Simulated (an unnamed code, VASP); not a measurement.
## Ga2SeS3 in VASP and in the unnamed code

```
CELL_PARAMETERS angstrom
3.56871 0.00000 0.00000
-1.78436 3.09060 0.00000
0.00000 0.00000 14.77031
ATOMIC_POSITIONS crystal
Ga 0.33333 0.66667 0.11695
Ga 0.33333 0.66667 0.28411
Se 0.00000 0.00000 0.63348
S 0.00000 0.00000 0.77182
S 0.66667 0.33333 0.04196
S 0.66667 0.33333 0.35968
```

Alike in both runs: functional PBE; k mesh 12 × 12 × 2; occupations gaussian, width 0.1 eV; no spin polarisation.

The unnamed code relaxed the structure, and its values are those at the end. VASP's run is a single point on that final structure, the one shown.

|  | VASP | unnamed code |
| --- | --- | --- |
| version | VASP 6.6.1 | unnamed code |
| potentials or method | VASP PAW PBE potentials, release 64 (Ga_d, Se, S) | scalar-relativistic, plane waves, PAW |
| plane-wave cutoff (eV) | 520 | 420 |
| valence electrons in the cell | 50 | 60 |

The unnamed code gave:

```
gap on the k mesh at the Fermi level (eV) : none
pressure (GPa)                            : 0.0
rms of the force components (eV/Å)        : 0.000
```

Question: What did VASP give for the same quantities?

Answer: gap on the k mesh at the Fermi level (eV): none; pressure (GPa): 0.0; rms of the force components (eV/Å): 0.011.

A gap of «none» marks a metal or a gap that the smearing closes. VASP's potentials hold 50 valence electrons a cell and the unnamed code's 60, so a difference there can come from the potentials and not from the codes.

Cost of the runs:

|  | VASP | unnamed code |
| --- | --- | --- |
| wall time | not given | 146 s |
| run on | 1 core | 1 thread |
| processor | Intel Xeon 8259CL | Intel Xeon Platinum 8259CL (Skylake/Cascade Lake) |
| launch command | `mpirun -np 1 vasp_std > vasp.out` | `dft run input.yaml --threads 1 --pin off --max-ram 2560MiB --backend cpu --events-out ev --progress --plain --runs-dir out` |

Each time is that of a single run on a shared host, so it is rough. The unnamed code's time covers its whole relaxation, of 5 steps. The unnamed code was a development build.
